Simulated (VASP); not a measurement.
# Te35Mo18 (a cell with a defect) in VASP: single point with PBE

Aim: the single point of Te35Mo18 (a cell with a defect) with PBE.

Everything below comes from runs of VASP 6.6.1. Logs are shortened: lines on timing, memory, paths and dates and some standing lists are left out, and cuts for length are marked.

### 1 The cell of the first run

The cell holds a defect, 53 atoms: a = 10.419 Å, b = 10.419 Å, c = 13.773 Å, α = 90.00°, β = 90.00°, γ = 120.00°.

### 2 Single point, PBE

INCAR reads:

```
PREC     = Accurate       # precision mode
ENCUT    = 400            # plane-wave cutoff, eV
EDIFF    = 1E-6           # SCF threshold, eV
ISMEAR   = -1             # smearing method
SIGMA    = 0.01           # smearing width, eV
LREAL    = Auto         
LASPH    = True           # aspherical terms in the spheres
NELM     = 120            # most SCF steps
ALGO     = Normal         # electronic algorithm
ISIF     = 2              # what is computed and relaxed
LWAVE    = False          # write WAVECAR
LCHARG   = False          # write CHGCAR
GGA      = PE             # functional
NBANDS   = 263            # bands
NELECT   = 460.0        
GGA_COMPAT= False
```

KPOINTS reads:

```
regular mesh
0
Gamma
  1 1 1
```

POSCAR reads:

```
Te35Mo18
1.0
   10.4191193500      0.0000000000      0.0000000000
   -5.2095596700      9.0232220400      0.0000000000
    0.0000000000      0.0000000000     13.7729284500
Te Mo
35 18
Direct
    0.1132049710      0.2212384879      0.6074177348
    0.2219466040      0.1104567743      0.1195912696
    0.2218457267      0.1104531170      0.3809421518
    0.1132467098      0.2208486050      0.8933969304
    0.1131727863      0.5586360368      0.6074080781
    0.2235554135      0.4450363720      0.1187615986
    0.2235167780      0.4449940367      0.3817407474
    0.1129841015      0.5588539191      0.8934275702
    0.1111895233      0.8888747240      0.6342244521
    0.2219345061      0.7779298757      0.1196079691
    0.2218396530      0.7778657079      0.3809529701
    0.1110942675      0.8888496775      0.8660097991
    0.4411443057      0.2208868397      0.6070019190
    0.5561738352      0.1113120120      0.1193523226
    0.5562709297      0.1113480302      0.3811369542
    0.4412881545      0.2210885414      0.8930890075
    0.5547916747      0.4450122121      0.1187979017
    0.5548022138      0.4449925960      0.3817601332
    0.4445168370      0.5557471575      0.7511396024
    0.4409465469      0.8867238293      0.6070878848
    0.5547222534      0.7761407144      0.1187687140
    0.5547766706      0.7762151889      0.3817716050
    0.4412128523      0.8866775044      0.8930100846
    0.7777208715      0.2220307769      0.6374663189
    0.8884438343      0.1113238703      0.1193220459
    0.8884560415      0.1113728550      0.3811148093
    0.7777110760      0.2220751070      0.8639453870
    0.7792577887      0.5590209326      0.6070639973
    0.8884074005      0.4435322529      0.1193129701
    0.8884181019      0.4434720749      0.3811182944
    0.7786281370      0.5586334879      0.8931923261
    0.7793329211      0.8869781730      0.6071729066
    0.8892979494      0.7778752389      0.1195744250
    0.8893610783      0.7779293216      0.3809012745
    0.7786198427      0.8865703365      0.8930658461
    0.1113861570      0.2227007150      0.2502338564
    0.2389606981      0.1444196978      0.7501847583
    0.1114004789      0.5551144567      0.2502355990
    0.1568078931      0.4116709069      0.7507833238
    0.1110658674      0.8888247418      0.2502489585
    0.2387910415      0.7609734050      0.7501885338
    0.4446426000      0.2226808773      0.2502957169
    0.5212014231      0.0938691297      0.7503552376
    0.4443727656      0.5554325249      0.2502655853
    0.5884497324      0.4115395790      0.7498567235
    0.4446260266      0.8883241446      0.2502873672
    0.5882117544      0.8430412070      0.7498011797
    0.7777147174      0.2221194371      0.2501430987
    0.9061192796      0.0938119439      0.7504761270
    0.7770414112      0.5551070314      0.2502560739
    0.9059982727      0.4786679282      0.7504488996
    0.7770316841      0.8883309049      0.2502487407
    0.8555712522      0.7608969357      0.7501669698
```

Potentials or basis: VASP PAW PBE potentials, release 64 (Te, Mo_sv).

Command:

```
cat potpaw_PBE.64/Te/POTCAR potpaw_PBE.64/Mo_sv/POTCAR > POTCAR
mpirun -np 1 vasp_gam > vasp.out
```

OUTCAR:

```text
PREC = Accurate
   ENCUT = 400
   EDIFF = 1E-6
   ISMEAR = -1
   LREAL = Auto
   LASPH = True
   NELM = 120
   ISIF = 2
   GGA = PE
   NELECT = 460.0

 ion  position               nearest neighbor table
   1  0.113  0.221  0.607-  39 2.67  37 2.70  49 2.73  13 3.42   9 3.47  32 3.48   5 3.52  24 3.52

   2  0.222  0.110  0.120-  40 2.69  42 2.70  36 2.70  10 3.46  33 3.47  17 3.48   6 3.48  14 3.48
                            25 3.48   3 3.60
   3  0.222  0.110  0.381-  40 2.69  36 2.70  42 2.70  34 3.46  11 3.47   7 3.48  18 3.48  26 3.48
                            15 3.48   2 3.60
   4  0.113  0.221  0.893-  39 2.67  37 2.70  49 2.73  16 3.42  12 3.47  35 3.48   8 3.52  27 3.53
[... 25 lines left out ...]
  17  0.555  0.445  0.119-  44 2.69  50 2.70  42 2.70  21 3.45   6 3.45  33 3.48   2 3.48  29 3.48
                            14 3.48  18 3.62
  18  0.555  0.445  0.382-  44 2.69  50 2.70  42 2.70  22 3.45   7 3.45   3 3.48  34 3.48  30 3.48
                            15 3.48  17 3.62
  19  0.445  0.556  0.751-  47 2.59  39 2.60  45 2.60
  20  0.441  0.887  0.607-  47 2.67  41 2.70  43 2.73   5 3.42   9 3.47  13 3.48  32 3.52  24 3.53

  21  0.555  0.776  0.119-  44 2.69  52 2.70  46 2.70   6 3.45  17 3.45  10 3.48  33 3.48  14 3.48
                            25 3.48  22 3.62
  22  0.555  0.776  0.382-  44 2.69  46 2.70  52 2.70  18 3.45   7 3.45  34 3.48  11 3.48  15 3.48
                            26 3.48  21 3.62
  23  0.441  0.887  0.893-  47 2.67  41 2.70  43 2.72   8 3.42  12 3.47  16 3.48  35 3.52  27 3.52
[... 47 lines left out ...]
  47  0.588  0.843  0.750-  19 2.59  32 2.67  20 2.67  35 2.67  23 2.67  43 3.02  49 3.02  41 3.30
                            53 3.30
  48  0.778  0.222  0.250-  29 2.69  14 2.69  25 2.69  30 2.69  15 2.69  26 2.69  50 3.47  38 3.47
                            42 3.47  36 3.47  46 3.47  52 3.47
  49  0.906  0.094  0.750-  35 2.72   4 2.73   1 2.73  32 2.73  24 2.79  27 2.79  39 3.02  47 3.02
                            37 3.24  53 3.24
  50  0.777  0.555  0.250-  33 2.70  34 2.70  30 2.70  29 2.70  17 2.70  18 2.70  42 3.46  44 3.47
                            52 3.47  48 3.47  40 3.48  38 3.48
  51  0.906  0.479  0.750-   8 2.72  31 2.73   5 2.73  28 2.73  24 2.79  27 2.79  45 3.02  39 3.02
                            53 3.24  41 3.24
  52  0.777  0.888  0.250-  34 2.70  33 2.70  26 2.70  25 2.70  21 2.70  22 2.70  46 3.46  44 3.47
                            50 3.47  48 3.47  40 3.48  36 3.48
  53  0.856  0.761  0.750-  28 2.70  31 2.70  32 2.70  35 2.70  12 2.80   9 2.81  51 3.24  49 3.24
                            45 3.30  47 3.30

  LATTYP: Found a hexagonal cell.
 ALAT       =    10.4191193500
 C/A-ratio  =     1.3218898822

  Lattice vectors:

 A1 = (  10.4191193500,   0.0000000000,   0.0000000000)
 A2 = (  -5.2095596700,   9.0232220400,   0.0000000000)
 A3 = (   0.0000000000,   0.0000000000,  13.7729284500)

Analysis of symmetry for initial positions (statically):
=====================================================================
 Subroutine PRICEL returns:
 Original cell was already a primitive cell.

 Routine SETGRP: Setting up the symmetry group for a
 hexagonal supercell.

 Subroutine GETGRP returns: Found  1 space group operations
 (whereof  1 operations were pure point group operations)
 out of a pool of 24 trial point group operations.

The static configuration has the point symmetry C_1 .

Analysis of symmetry for dynamics (positions and initial velocities):
=====================================================================
 Subroutine PRICEL returns:
 Original cell was already a primitive cell.

 Routine SETGRP: Setting up the symmetry group for a
 hexagonal supercell.

 Subroutine GETGRP returns: Found  1 space group operations
 (whereof  1 operations were pure point group operations)
 out of a pool of 24 trial point group operations.

The dynamic configuration has the point symmetry C_1 .

 Subroutine INISYM returns: Found  1 space group operations
 (whereof  1 operations are pure point group operations),
 and found     1 'primitive' translations

----------------------------------------------------------------------------------------

                                     Primitive cell

[... 122 lines left out ...]

 KPOINTS: regular mesh

Automatic generation of k-mesh.
 Grid dimensions read from file:
 generate k-points for:    1    1    1

 Generating k-lattice:

  Cartesian coordinates                     Fractional coordinates (reciprocal lattice)
     0.095977401  0.055412578  0.000000000     1.000000000 -0.000000000  0.000000000
     0.000000000  0.110825157  0.000000000     0.000000000  1.000000000  0.000000000
     0.000000000  0.000000000  0.072606200     0.000000000  0.000000000  1.000000000

  Length of vectors
     0.110825157  0.110825157  0.072606200

  Shift w.r.t. Gamma in fractional coordinates (k-lattice)
     0.000000000  0.000000000  0.000000000

 Subroutine IBZKPT returns following result:
 ===========================================

 Found      1 irreducible k-points:

 Following reciprocal coordinates:
            Coordinates               Weight
  0.000000  0.000000  0.000000      1.000000
   k-points           NKPTS =      1   k-points in BZ     NKDIM =      1   number of bands    NBANDS=    263
   number of dos      NEDOS =    301   number of ions     NIONS =     53
   total plane-waves  NPLWV = 441000
   dimension x,y,z NGX =    70 NGY =   70 NGZ =   90
   dimension x,y,z NGXF=   140 NGYF=  140 NGZF=  180
   ions per type =              35  18
   NGX,Y,Z   is equivalent  to a cutoff of  11.17, 11.17, 10.86 a.u.
   NGXF,Y,Z  is equivalent  to a cutoff of  22.34, 22.34, 21.73 a.u.
 SYSTEM =  unknown system
   PREC   = accura    normal or accurate (medium, high low for compatibility)
   ISTART =      0    job   : 0-new  1-cont  2-samecut
   ICHARG =      2    charge: 1-file 2-atom 10-const
   ISPIN  =      1    spin polarized calculation?
   LNONCOLLINEAR =      F non collinear calculations
   LSORBIT =      F    spin-orbit coupling
   LASPH  =      T    aspherical Exc in radial PAW
   ENCUT  =  400.0 eV  29.40 Ry    5.42 a.u.  16.99 16.99 22.46*2*pi/ulx,y,z
   NELM   =    120;   NELMIN=  2; NELMDL= -5     # of ELM steps
   EDIFF  = 0.1E-05   stopping-criterion for ELM
   LREAL  =      T    real-space projection
   EDIFFG = 0.1E-04   stopping-criterion for IOM
   NSW    =      0    number of steps for IOM
   IBRION =     -1    ionic relax: 0-MD 1-quasi-New 2-CG
   NFREE  =      0    steps in history (QN), initial steepest desc. (CG)
   ISIF   =      2    stress and relaxation
   ISYM   =      2    0-nonsym 1-usesym 2-fastsym
   POTIM  = 0.5000    time-step for ionic-motion
   TEBEG  =    0.0;   TEEND  =   0.0 temperature during run
   PSTRESS=    0.0 pullay stress
   NELECT =     460.0000    total number of electrons
   NUPDOWN=      -1.0000    fix difference up-down
   EMIN   =  10.00;   EMAX   =-10.00  energy-range for DOS
   EFERMI =   0.00;   METHOD = LEGACY
   ISMEAR =    -1;   SIGMA  =   0.01  broadening in eV -4-tet -1-fermi 0-gaus
   EFERMI_NEDOS =   21; number of points for ismear=-14 and -15
   IALGO  =     38    algorithm
   IMIX   =      4    mixing-type and parameters
     AMIX     =   0.40;   BMIX     =  1.00
     AMIX_MAG =   1.60;   BMIX_MAG =  1.00
  volume/ion in A,a.u.               =      24.43       164.87
  Fermi-wavevector in a.u.,A,eV,Ry     =   1.159456  2.191055 18.290848  1.344339
  Thomas-Fermi vector in A             =   2.296049
   LORBIT       =      0    0 simple, 1 ext, 2 COOP (PROOUT), +10 PAW based schemes
   GGA     = PE    functional components
   LHFCALC =     F    Hartree Fock is set to
   AEXX    =    0.0000 exact exchange contribution
   IVDW    =     0    specifies the selected vdW correction
   LEPSILON=     F    determine dielectric tensor
   LRPA    =     F    only Hartree local field effects (RPA)
 non-spin polarized calculation
  energy-cutoff  :      400.00
  volume of cell :     1294.85
 maximum number of plane-waves:     11711
 NGX is ok and might be reduce to    70
   NGX = 33   NGY = 33   NGZ = 45

 number of electron     460.0000035 magnetization

 Free energy of the ion-electron system (eV)
  ---------------------------------------------------
  ext. energy  EPLUGINS =         0.00000000
  ---------------------------------------------------
  free energy    TOTEN  =      -334.21831165 eV

  energy without entropy =     -334.18258638  energy(sigma->0) =     -334.20044902

 E-fermi :   8.4174     XC(G=0): -10.5044

 val. band max:        8.4009432330   @ k =   0.0000   0.0000   0.0000
 cond. band min:       8.4333433683   @ k =   0.0000   0.0000   0.0000
 fundamental gap:      0.0324001353
 Fermi energy:         8.4174029011

 k-point     1 :       0.0000    0.0000    0.0000
  band No.  band energies     occupation
      1     -52.4660      2.00000
      2     -52.4596      2.00000
      3     -52.4566      2.00000
      4     -52.2662      2.00000
      5     -52.2656      2.00000
      6     -52.2647      2.00000
[... 234 lines left out ...]
    241       9.6396      0.00000
    242       9.6605      0.00000
 [bands above 242 left out]

------------------------ aborting loop because EDIFF is reached ----------------------------------------

  FORCE on cell =-STRESS in cart. coord.  units (eV):
  Direction    XX          YY          ZZ          XY          YZ          ZX
  --------------------------------------------------------------------------------------
  -------------------------------------------------------------------------------------
  Total        8.2496368      8.4531328     19.9452545      0.1114143      0.0187734     -0.0220923
  in kB       10.2076663     10.4594615     24.6792079      0.1378582      0.0232292     -0.0273358
  external PRESSURE =      15.1154452 kB  Pullay stress =       0.0000000 kB

 VOLUME and BASIS-vectors are now :
 -----------------------------------------------------------------------------
  energy-cutoff  :      400.00
  volume of cell :     1294.85
      direct lattice vectors                 reciprocal lattice vectors
    10.419119350  0.000000000  0.000000000     0.095977401  0.055412578  0.000000000
    -5.209559670  9.023222040  0.000000000     0.000000000  0.110825157  0.000000000
     0.000000000  0.000000000 13.772928450     0.000000000  0.000000000  0.072606200

 POSITION                                       TOTAL-FORCE (eV/Angst)
 -----------------------------------------------------------------------------------
      0.02694      1.99628      8.36592         0.000263      0.003421     -0.008443
      1.73706      0.99668      1.64712         0.002529      0.004666     -0.016196
      1.73603      0.99664      5.24669         0.000104      0.006773      0.010925
      0.02941      1.99277     12.30469         0.010710     -0.007329      0.034111
     -1.73109      5.04070      8.36579         0.007751     -0.016456     -0.015170
      0.01081      4.01566      1.63570         0.007819     -0.002685     -0.008497
[... 45 lines left out ...]
      3.46817      8.01561      3.44666        -0.002916      0.001620     -0.001214
      4.95036      6.86574     10.33200        -0.000195      0.015726      0.000248
 -----------------------------------------------------------------------------------
    total drift:                                0.007526      0.000211     -0.025281

  FREE ENERGIE OF THE ION-ELECTRON SYSTEM (eV)
  ---------------------------------------------------
  free  energy   TOTEN  =      -334.2183116495 eV

  energy  without entropy=     -334.1825863847  energy(sigma->0) =     -334.20044902
```

It took 19 min on 1 thread of Oxide Virtual Turin-like, shared host; peak memory 0.8 GiB.

Results:

| Quantity | Value |
| --- | --- |
| Free energy | -334.2183 eV |
| Largest force | 0.056 eV/Å |

Forces on the atoms (eV/Å):
```
Te   0.000  0.003 -0.008
Te   0.003  0.005 -0.016
Te   0.000  0.007  0.011
Te   0.011 -0.007  0.034
Te   0.008 -0.016 -0.015
Te   0.008 -0.003 -0.008
Te   0.004  0.002  0.008
Te   0.014  0.008  0.023
Te  -0.003  0.002 -0.001
Te  -0.001  0.001 -0.009
Te  -0.001 -0.003  0.000
Te  -0.006 -0.003  0.011
Te  -0.004 -0.007 -0.009
Te   0.001  0.003 -0.023
Te   0.005  0.008  0.019
Te  -0.006  0.004  0.027
Te   0.002 -0.006 -0.017
Te   0.003 -0.002  0.009
Te   0.011 -0.036  0.018
Te   0.005  0.004 -0.019
Te   0.002  0.002 -0.009
Te  -0.001 -0.003  0.010
Te   0.009 -0.007  0.032
Te   0.004  0.007 -0.006
Te   0.000 -0.003 -0.017
Te  -0.007  0.001  0.007
Te   0.002 -0.001 -0.015
Te   0.008 -0.006 -0.013
Te  -0.008  0.003 -0.024
Te  -0.011 -0.001  0.022
Te  -0.006  0.004  0.023
Te   0.007 -0.001 -0.015
Te   0.002 -0.003 -0.016
Te  -0.004 -0.007  0.009
Te   0.002 -0.006  0.029
Mo   0.004  0.005 -0.003
Mo   0.002 -0.008 -0.008
Mo  -0.004  0.003  0.001
Mo   0.018  0.019 -0.029
Mo   0.001 -0.008 -0.001
Mo  -0.005  0.006  0.003
Mo  -0.004  0.005 -0.003
Mo   0.008  0.006 -0.017
Mo   0.000 -0.004  0.005
Mo  -0.048  0.029  0.005
Mo   0.000  0.001 -0.001
Mo  -0.002 -0.006  0.008
Mo   0.001 -0.007  0.015
Mo  -0.014  0.015 -0.011
Mo   0.002  0.004  0.001
Mo  -0.007 -0.020 -0.014
Mo  -0.003  0.002 -0.001
Mo   0.000  0.016  0.000
```

Caveat: the k points lie up to 0.70 Å⁻¹ apart; the cell carries a net charge on a neutralising background, which shifts energy and pressure; the cell is charged against a uniform background, so pressure and absolute levels hang on convention; spin-orbit coupling is left out, which moves the levels of the heavy elements.
